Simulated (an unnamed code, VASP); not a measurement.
**SiF: VASP beside the unnamed code**

```
Si F
1.0
     3.02860    0.00000    0.00000
     0.00000    3.02860    0.00000
     0.00000    0.00000    3.02860
Si F
1 1
Cartesian
  1.5143 1.5143 1.5143
  0.0000 0.0000 0.0000
```

Alike in both runs: task relaxation of cell and atoms; functional PBE0; k mesh 5 × 5 × 5; occupations fermi-dirac, width 0.05 eV; no spin polarisation.

```csv
,VASP,unnamed code
version,VASP 6.6.1,unnamed code
potentials or method,"VASP PAW PBE potentials, release 64 (Si, F)",unnamed-code PAW
plane-wave cutoff (eV),600,420
valence electrons in the cell,11,11
```

The unnamed code gave:

* gap on the k mesh at the Fermi level, each at its own relaxed structure (eV): none
* relaxed volume (Å³/atom): 13.53
* relaxed length of the cell vector where the two differ most in proportion (Å): 3.002

Question: Which values does VASP return?

Answer: gap on the k mesh at the Fermi level, each at its own relaxed structure (eV): none; relaxed volume (Å³/atom): 13.47; relaxed length of the cell vector where the two differ most in proportion (Å): 2.998.

A gap of «none» marks a metal or a gap that the smearing closes.

The k mesh is coarse, so the values compare programs but aren't converged. Noted on the unnamed code's run: the plane-wave basis is chosen anew once the cell has moved, so the energies of steps on either side of that aren't comparable.

Cost of the runs:

|  | VASP | unnamed code |
| --- | --- | --- |
| wall time | not given | 30 s |
| run on | 1 core | 2 threads |
| processor | Intel Xeon 6975P-C (Granite Rapids) | AMD EPYC 7R13 (Zen 3) |
| GPUs | none | 1 NVIDIA H100 GPU |
| launch command | `mpirun -np 1 vasp_std > vasp.out` | not recorded |

Each time is that of a single run on a shared host, so it is rough. The unnamed code's time covers its whole relaxation, of 6 steps. The unnamed code was a development build. These times show the scale of the cost.
